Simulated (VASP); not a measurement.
# Cr (P6_3/mmc) in VASP: notebook, part 2 of 2

VASP 6.6.1. The steps go on from the part before.

## (4) Single point, RPBE (volume scaled by 0.92)

Contents of INCAR:

```
ALGO     = Normal         # electronic algorithm
EDIFF    = 1E-7           # SCF threshold, eV
ENCUT    = 520            # plane-wave cutoff, eV
GGA      = RP             # functional
ISIF     = 2              # what is computed and relaxed
ISMEAR   = -1             # smearing method
LASPH    = True           # aspherical terms in the spheres
LCHARG   = True           # write CHGCAR
LELF     = True           # ELF
LREAL    = False          # projectors in reciprocal space
LVHAR    = True         
LWAVE    = False          # write WAVECAR
NBANDS   = 32             # bands
NELM     = 60             # most SCF steps
PREC     = Accurate       # precision mode
SIGMA    = 0.1            # smearing width, eV
```

Contents of KPOINTS:

```
k-points
0
Gamma
  19 19 5
```

Contents of POSCAR:

```
Cr
1.0
    2.4504771811      0.0000000000      0.0000000000
   -1.2252385906      2.1221754902      0.0000000000
    0.0000000000      0.0000000000      8.6114983552
Cr
4
Direct
    1.0000000000      1.0000000000      1.0000000000
    0.0000000000      0.0000000000      0.5000000000
    0.3333333333      0.6666666667      0.2500000000
    0.6666666667      0.3333333333      0.7500000000
```

Potentials or basis: VASP PAW PBE potentials, release 64 (Cr_pv).

On the command line:

```console
cat potpaw_PBE.64/Cr_pv/POTCAR > POTCAR
mpirun -np 1 vasp_std > vasp.out
```

OUTCAR:

```text
EDIFF = 1E-7
   ENCUT = 520
   GGA = RP
   ISIF = 2
   ISMEAR = -1
   LASPH = True
   LREAL = False
   NELM = 60
   PREC = Accurate

 ion  position               nearest neighbor table
   1  0.000  0.000  0.000-   3 2.58   4 2.58   4 2.58   3 2.58   4 2.58   3 2.58
   2  0.000  0.000  0.500-   3 2.58   4 2.58   4 2.58   3 2.58   4 2.58   3 2.58
   3  0.333  0.667  0.250-   1 2.58   2 2.58   1 2.58   2 2.58   1 2.58   2 2.58
   4  0.667  0.333  0.750-   1 2.58   2 2.58   1 2.58   2 2.58   1 2.58   2 2.58

  LATTYP: Found a hexagonal cell.
 ALAT       =     2.4504771811
 C/A-ratio  =     3.5142128323

  Lattice vectors:

 A1 = (   2.4504771811,   0.0000000000,   0.0000000000)
 A2 = (  -1.2252385906,   2.1221754902,   0.0000000000)
 A3 = (   0.0000000000,   0.0000000000,   8.6114983552)

Analysis of symmetry for initial positions (statically):
=====================================================================
 Subroutine PRICEL returns:
 Original cell was already a primitive cell.

 Routine SETGRP: Setting up the symmetry group for a
 hexagonal supercell.

 Subroutine GETGRP returns: Found 24 space group operations
 (whereof 12 operations were pure point group operations)
 out of a pool of 24 trial point group operations.

The static configuration has the point symmetry D_3d.
 The point group associated with its full space group is D_6h.

Analysis of symmetry for dynamics (positions and initial velocities):
=====================================================================
 Subroutine PRICEL returns:
 Original cell was already a primitive cell.

 Routine SETGRP: Setting up the symmetry group for a
 hexagonal supercell.

 Subroutine GETGRP returns: Found 24 space group operations
 (whereof 12 operations were pure point group operations)
 out of a pool of 24 trial point group operations.

The dynamic configuration has the point symmetry D_3d.
 The point group associated with its full space group is D_6h.

 Subroutine INISYM returns: Found 24 space group operations
 (whereof 12 operations are pure point group operations),
 and found     1 'primitive' translations

----------------------------------------------------------------------------------------

                                     Primitive cell

  volume of cell :      44.7827

  direct lattice vectors                    reciprocal lattice vectors
     2.450477181  0.000000000  0.000000000     0.408083784  0.235607282  0.000000000
    -1.225238591  2.122175490  0.000000000     0.000000000  0.471214565  0.000000000
     0.000000000  0.000000000  8.611498355     0.000000000  0.000000000  0.116123810

  length of vectors
     2.450477181  2.450477181  8.611498355     0.471214565  0.471214565  0.116123810

  position of ions in fractional coordinates (direct lattice)
     0.000000000  0.000000000  0.000000000
     0.000000000  0.000000000  0.500000000
     0.333333333  0.666666667  0.250000000
     0.666666667  0.333333333  0.750000000

  ion indices of the primitive-cell ions
   primitive index   ion index
                 1           1
                 2           2
                 3           3
                 4           4

----------------------------------------------------------------------------------------

 KPOINTS: k-points

Automatic generation of k-mesh.
 Grid dimensions read from file:
 generate k-points for:   19   19    5

 Generating k-lattice:

  Cartesian coordinates                     Fractional coordinates (reciprocal lattice)
     0.021478094  0.012400383  0.000000000     0.052631579  0.000000000  0.000000000
     0.000000000  0.024800767  0.000000000     0.000000000  0.052631579  0.000000000
     0.000000000  0.000000000  0.023224762     0.000000000  0.000000000  0.200000000

  Length of vectors
     0.024800767  0.024800767  0.023224762

  Shift w.r.t. Gamma in fractional coordinates (k-lattice)
     0.000000000  0.000000000  0.000000000

 Subroutine IBZKPT returns following result:
 ===========================================

 Found    120 irreducible k-points:

 Following reciprocal coordinates:
            Coordinates               Weight
  0.000000  0.000000  0.000000      1.000000
  0.052632  0.000000  0.000000      6.000000
  0.105263  0.000000  0.000000      6.000000
  0.157895 -0.000000  0.000000      6.000000
  0.210526  0.000000  0.000000      6.000000
  0.263158  0.000000  0.000000      6.000000
[... 16 lines left out ...]
  0.263158  0.105263  0.000000     12.000000
  0.315789  0.105263  0.000000     12.000000
 [... further k-points ...]
   k-points           NKPTS =    120   k-points in BZ     NKDIM =    120   number of bands    NBANDS=     32
   number of dos      NEDOS =    301   number of ions     NIONS =      4
   total plane-waves  NPLWV =  20736
   dimension x,y,z NGX =    18 NGY =   18 NGZ =   64
   dimension x,y,z NGXF=    36 NGYF=   36 NGZF=  128
   ions per type =               4
   NGX,Y,Z   is equivalent  to a cutoff of  12.21, 12.21, 12.36 a.u.
   NGXF,Y,Z  is equivalent  to a cutoff of  24.42, 24.42, 24.71 a.u.
 SYSTEM =  unknown system
   PREC   = accura    normal or accurate (medium, high low for compatibility)
   ISTART =      0    job   : 0-new  1-cont  2-samecut
   ICHARG =      2    charge: 1-file 2-atom 10-const
   ISPIN  =      1    spin polarized calculation?
   LNONCOLLINEAR =      F non collinear calculations
   LSORBIT =      F    spin-orbit coupling
   LASPH  =      T    aspherical Exc in radial PAW
   ENCUT  =  520.0 eV  38.22 Ry    6.18 a.u.   4.56  4.56 16.01*2*pi/ulx,y,z
   NELM   =     60;   NELMIN=  2; NELMDL= -5     # of ELM steps
   EDIFF  = 0.1E-06   stopping-criterion for ELM
   LREAL  =      F    real-space projection
   EDIFFG = 0.1E-05   stopping-criterion for IOM
   NSW    =      0    number of steps for IOM
   IBRION =     -1    ionic relax: 0-MD 1-quasi-New 2-CG
   NFREE  =      0    steps in history (QN), initial steepest desc. (CG)
   ISIF   =      2    stress and relaxation
   ISYM   =      2    0-nonsym 1-usesym 2-fastsym
   POTIM  = 0.5000    time-step for ionic-motion
   TEBEG  =    0.0;   TEEND  =   0.0 temperature during run
   PSTRESS=    0.0 pullay stress
   NELECT =      48.0000    total number of electrons
   NUPDOWN=      -1.0000    fix difference up-down
   EMIN   =  10.00;   EMAX   =-10.00  energy-range for DOS
   EFERMI =   0.00;   METHOD = LEGACY
   ISMEAR =    -1;   SIGMA  =   0.10  broadening in eV -4-tet -1-fermi 0-gaus
   EFERMI_NEDOS =   21; number of points for ismear=-14 and -15
   IALGO  =     38    algorithm
   IMIX   =      4    mixing-type and parameters
     AMIX     =   0.40;   BMIX     =  1.00
     AMIX_MAG =   1.60;   BMIX_MAG =  1.00
  volume/ion in A,a.u.               =      11.20        75.55
  Fermi-wavevector in a.u.,A,eV,Ry     =   1.675399  3.166046 38.191051  2.806963
  Thomas-Fermi vector in A             =   2.760025
   LORBIT       =      0    0 simple, 1 ext, 2 COOP (PROOUT), +10 PAW based schemes
   GGA     = RP    functional components
   LHFCALC =     F    Hartree Fock is set to
   AEXX    =    0.0000 exact exchange contribution
   IVDW    =     0    specifies the selected vdW correction
   LEPSILON=     F    determine dielectric tensor
   LRPA    =     F    only Hartree local field effects (RPA)
 non-spin polarized calculation
  energy-cutoff  :      520.00
  volume of cell :       44.78
 maximum number of plane-waves:      1227
   NGX =  9   NGY =  9   NGZ = 33

 number of electron      47.9999979 magnetization

 Free energy of the ion-electron system (eV)
  ---------------------------------------------------
  ext. energy  EPLUGINS =         0.00000000
  ---------------------------------------------------
  free energy    TOTEN  =       -34.27449557 eV

  energy without entropy =      -34.07248250  energy(sigma->0) =      -34.17348903

 E-fermi :  11.3604     XC(G=0): -13.7202

 val. band max:       11.3580674871   @ k =   0.3158   0.0526   0.0000
 cond. band min:      11.3609320051   @ k =   0.0000   0.0000   0.0000
 fundamental gap:      0.0028645181
 Fermi energy:        11.3604093724

 k-point     1 :       0.0000    0.0000    0.0000
  band No.  band energies     occupation
      1     -32.0267      2.00000
      2     -31.6148      2.00000
      3     -31.6044      2.00000
      4     -31.1756      2.00000
      5     -31.0660      2.00000
      6     -31.0660      2.00000
[... 24 lines left out ...]
     31      13.0553      0.00000
     32      13.0553      0.00000
[... 774 lines left out ...]
      2     -31.8963      2.00000
      3     -31.8201      2.00000
      4     -31.7873      2.00000
      5     -31.6568      2.00000
      6     -31.4129      2.00000
[... 24 lines left out ...]
     31      14.0067      0.00000
     32      14.0331      0.00000

 [... further k-points ...]
[... 5 lines left out ...]
  --------------------------------------------------------------------------------------
  -------------------------------------------------------------------------------------
  Total        6.2064854      6.2064854      5.7202888     -0.0000000      0.0000000      0.0000000
  in kB      222.0473733    222.0473733    204.6528771     -0.0000000      0.0000000      0.0000000
  external PRESSURE =     216.2492079 kB  Pullay stress =       0.0000000 kB

 VOLUME and BASIS-vectors are now :
 -----------------------------------------------------------------------------
  energy-cutoff  :      520.00
  volume of cell :       44.78
      direct lattice vectors                 reciprocal lattice vectors
     2.450477181  0.000000000  0.000000000     0.408083784  0.235607282  0.000000000
    -1.225238591  2.122175490  0.000000000     0.000000000  0.471214565  0.000000000
     0.000000000  0.000000000  8.611498355     0.000000000  0.000000000  0.116123810

 POSITION                                       TOTAL-FORCE (eV/Angst)
 -----------------------------------------------------------------------------------
      0.00000      0.00000      0.00000        -0.000000      0.000000      0.000000
      0.00000      0.00000      4.30575        -0.000000      0.000000      0.000000
     -0.00000      1.41478      2.15287        -0.000000      0.000000      0.000000
      1.22524      0.70739      6.45862         0.000000      0.000000     -0.000000
 -----------------------------------------------------------------------------------
    total drift:                                0.000000     -0.000000      0.000000

  FREE ENERGIE OF THE ION-ELECTRON SYSTEM (eV)
  ---------------------------------------------------
  free  energy   TOTEN  =       -34.2744955722 eV

  energy  without entropy=      -34.0724824955  energy(sigma->0) =      -34.17348903
```

Wall time 73 s (1 thread of AMD EPYC 9R45 (Zen 5), shared host); peak memory 0.21 GiB.

Results:

| Item | Value |
| --- | --- |
| Free energy | -34.2745 eV |
| Pressure | 21.6 GPa |
| Band gap on the k mesh | zero (band 24 reaches 12.36 eV, above the bottom of band 25 at 10.97 eV) |

Caveat: the PAW data sets were made with another functional, which shifts forces and pressure a little; the run has no spin polarisation. Spin polarisation is off, so any magnetic state and its effect on volume and gap are missing.

## (5) Single point, RPBE (volume scaled by 0.96)

Contents of INCAR:

```
SYSTEM = Cr
PREC = Accurate
ENCUT = 520
EDIFF = 1E-7
ISMEAR = -1
SIGMA = 0.1
LREAL = .False.
LASPH = .True.
NELM = 100
ALGO = Normal
ISIF = 2
LWAVE = .False.
LCHARG = .True.
GGA = RP
LELF = .True.
LVHAR = .True.
NBANDS = 32
```

Contents of KPOINTS:

```
regular mesh
0
Gamma
  19 19 5
  0 0 0
```

Contents of POSCAR:

```
Cr
1.0
    2.4854887282      0.0000000000      0.0000000000
   -1.2427443641      2.1524963795      0.0000000000
    0.0000000000      0.0000000000      8.7345363834
Cr
4
Direct
    1.0000000000      1.0000000000      1.0000000000
    0.0000000000      0.0000000000      0.5000000000
    0.3333333333      0.6666666667      0.2500000000
    0.6666666667      0.3333333333      0.7500000000
```

On the command line:

```console
cat potpaw_PBE.64/Cr_pv/POTCAR > POTCAR
mpirun -np 1 vasp_std > vasp.out
```

Wall time 79 s (1 thread of AMD EPYC 9R45 (Zen 5), shared host); peak memory 0.21 GiB.

It converged, with:

| Quantity | Value |
| --- | --- |
| Free energy | -34.4623 eV |
| Pressure | 9.5 GPa |
| Band gap on the k mesh | zero (band 24 reaches 11.71 eV, above the bottom of band 25 at 10.39 eV) |

Stress tensor (GPa, compression positive):
```
9.73 0.00 0.00
0.00 9.73 0.00
0.00 0.00 9.02
```

Levels at points of the mesh, in eV from the Fermi level:
| k point | band 20 | band 21 | band 22 | band 23 | band 24 | band 25 | band 26 | band 27 | band 28 | band 29 |
| --- | --- | --- | --- | --- | --- | --- | --- | --- | --- | --- |
| (0.00, 0.00, 0.00) | -0.46 | -0.46 | -0.37 | -0.37 | -0.20 | -0.20 | -0.09 | -0.09 | -0.06 | 1.17 |

Caveat: the PAW data sets were made with another functional, which shifts forces and pressure a little; the run has no spin polarisation.

## (6) Single point, RPBE

Contents of INCAR:

```
SYSTEM = Cr
  ALGO = Normal
  EDIFF = 1E-6
  ENCUT = 520
  GGA = RP
  ISIF = 2
  ISMEAR = -1
  LASPH = .TRUE.
  LCHARG = .FALSE.
  LREAL = .FALSE.
  LWAVE = .FALSE.
  NBANDS = 32
  NELM = 80
  PREC = Accurate
  SIGMA = 0.1
```

Contents of KPOINTS:

```
k-points
0
G
  19 19 5
  0 0 0
```

Contents of POSCAR:

```
Cr
1.0
    2.5195407505      0.0000000000      0.0000000000
   -1.2597703752      2.1819862958      0.0000000000
    0.0000000000      0.0000000000      8.8542024369
Cr
4
Direct
    1.0000000000      1.0000000000      1.0000000000
    0.0000000000      0.0000000000      0.5000000000
    0.3333333333      0.6666666667      0.2500000000
    0.6666666667      0.3333333333      0.7500000000
```

Potentials or basis: VASP PAW PBE potentials, release 64 (Cr_pv).

On the command line:

```console
cat potpaw_PBE.64/Cr_pv/POTCAR > POTCAR
mpirun -np 1 vasp_std > vasp.out
```

Wall time 86 s (1 thread of AMD EPYC 9R45 (Zen 5), shared host); peak memory 0.23 GiB.

It converged, with:

```yaml
Free_energy: -34.5171 eV
Pressure: -0.4 GPa
Band_gap_on_the_k_mesh: zero (band 24 reaches 11.11 eV, above the bottom of band 25 at 9.86 eV)
```

Stress tensor (GPa, compression positive):
```
-0.42  0.00  0.00
 0.00 -0.42  0.00
 0.00  0.00 -0.30
```

Levels at points of the mesh, in eV from the Fermi level:
```csv
k point,band 20,band 21,band 22,band 23,band 24,band 25,band 26,band 27,band 28,band 29
"(0.00, 0.00, 0.00)",-0.42,-0.42,-0.34,-0.34,-0.18,-0.18,-0.11,-0.08,-0.08,1.11
```

Caveat: the PAW data sets were made with another functional, which shifts forces and pressure a little; the run has no spin polarisation.

## (7) Single point, RPBE (volume scaled by 1.04)

Contents of INCAR:

```
SYSTEM = Cr
ALGO = Normal ; EDIFF = 1E-7
ENCUT = 520 ; GGA = RP
ISIF = 2 ; ISMEAR = -1
LASPH = .TRUE. ; LCHARG = .FALSE.
LREAL = .FALSE. ; LWAVE = .FALSE.
NBANDS = 32 ; NELM = 100
PREC = Accurate ; SIGMA = 0.1
```

KPOINTS is that of step 6.

Contents of POSCAR:

```
Cr
1.0
    2.5526964046      0.0000000000      0.0000000000
   -1.2763482023      2.2106999346      0.0000000000
    0.0000000000      0.0000000000      8.9707184623
Cr
4
Direct
    1.0000000000      1.0000000000      1.0000000000
    0.0000000000      0.0000000000      0.5000000000
    0.3333333333      0.6666666667      0.2500000000
    0.6666666667      0.3333333333      0.7500000000
```

On the command line:

```console
cat potpaw_PBE.64/Cr_pv/POTCAR > POTCAR
mpirun -np 1 vasp_std > vasp.out
```

It took 2 min on 1 thread of AMD EPYC 9R45 (Zen 5), shared host; peak memory 0.23 GiB.

It converged, with:

| Quantity | Value |
| --- | --- |
| Free energy | -34.4642 eV |
| Pressure | -8.3 GPa |
| Band gap on the k mesh | zero (band 24 reaches 10.55 eV, above the bottom of band 25 at 9.37 eV) |

Stress tensor (GPa, compression positive):
```
-8.55  0.00  0.00
 0.00 -8.55  0.00
 0.00  0.00 -7.76
```

Levels at points of the mesh, in eV from the Fermi level:
```tsv
k point	band 21	band 22	band 23	band 24	band 25	band 26	band 27	band 28
(0.00, 0.00, 0.00)	-0.39	-0.32	-0.32	-0.16	-0.16	-0.15	-0.07	-0.07
```

Caveat: the PAW data sets were made with another functional, which shifts forces and pressure a little; the run has no spin polarisation. Spin polarisation is off, so any magnetic state and its effect on volume and gap are missing.

## (8) Summary

```csv
cell,k mesh,gap on the mesh (eV),pressure (GPa)
"a = 2.520, b = 2.520, c = 8.854 Å, angles 90.0, 90.0, 120.0°, 4 atoms",14 × 14 × 4,none,-0.3
"a = 2.414, b = 2.414, c = 8.485 Å, angles 90.0, 90.0, 120.0°, 4 atoms",19 × 19 × 5,none,36.6
"a = 2.450, b = 2.450, c = 8.611 Å, angles 90.0, 90.0, 120.0°, 4 atoms",19 × 19 × 5,none,21.6
"a = 2.485, b = 2.485, c = 8.735 Å, angles 90.0, 90.0, 120.0°, 4 atoms",19 × 19 × 5,none,9.5
"a = 2.520, b = 2.520, c = 8.854 Å, angles 90.0, 90.0, 120.0°, 4 atoms",19 × 19 × 5,none,-0.4
"a = 2.553, b = 2.553, c = 8.971 Å, angles 90.0, 90.0, 120.0°, 4 atoms",19 × 19 × 5,none,-8.3
```

Alike in all rows: task single point; level RPBE; potentials or basis VASP PAW PBE potentials, release 64 (Cr_pv); no spin polarisation; cutoff (eV) 520; smearing fermi-dirac 0.1 eV.

Caveats: the PAW data sets were made with another functional, which shifts forces and pressure a little; the run has no spin polarisation.

Absolute energies hang on the potentials; compare differences alone.
